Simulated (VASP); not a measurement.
Pb: single point with PBEsol

Crystal: Pb.

```
CELL_PARAMETERS angstrom
-1.85911 1.85911 1.85911
1.85911 -1.85911 1.85911
1.85911 1.85911 -1.85911
ATOMIC_POSITIONS crystal
Pb 0.00000 0.00000 0.00000
```

This isn't the form of Pb at room conditions, which is fcc.

```json
{
 "Program": "VASP 6.6.1",
 "Task": "single point",
 "Functional": "PBEsol",
 "Potentials or basis": "VASP PAW PBE potentials, release 64 (Pb_d)",
 "Cutoff": "500 eV",
 "k mesh": "7 × 7 × 7",
 "Occupations": "methfessel-paxton, width 0.1 eV",
 "Spin": "no spin polarisation",
 "Dipole correction": "no",
 "Further INCAR settings": "ALGO = Normal; EDIFF = 1e-06; NBANDS = 13"
}
```

- Pressure: 9.9 GPa
- Band gap on the k mesh: zero (bands 7 and 8 overlap by 11.36 eV)

Levels at points of the mesh, in eV from the Fermi level:
| k point | band 3 | band 4 | band 5 | band 6 | band 7 | band 8 | band 9 | band 10 | band 11 | band 12 |
| --- | --- | --- | --- | --- | --- | --- | --- | --- | --- | --- |
| (0.00, 0.00, 0.00) | -17.56 | -17.18 | -17.18 | -13.33 | 8.93 | 8.93 | 8.93 | 10.99 | 10.99 | 10.99 |

Run time: 3.9 s on 1 thread of Intel(R) Xeon(R) Platinum 8375C CPU @ 2.90GHz (Ice Lake), with other jobs on the host, peak memory 0.13 GiB.

Caveat: the cell stands under pressure; the PAW data sets were made with another functional, which shifts forces and pressure a little; spin-orbit coupling is left out, which moves the levels of the heavy elements.
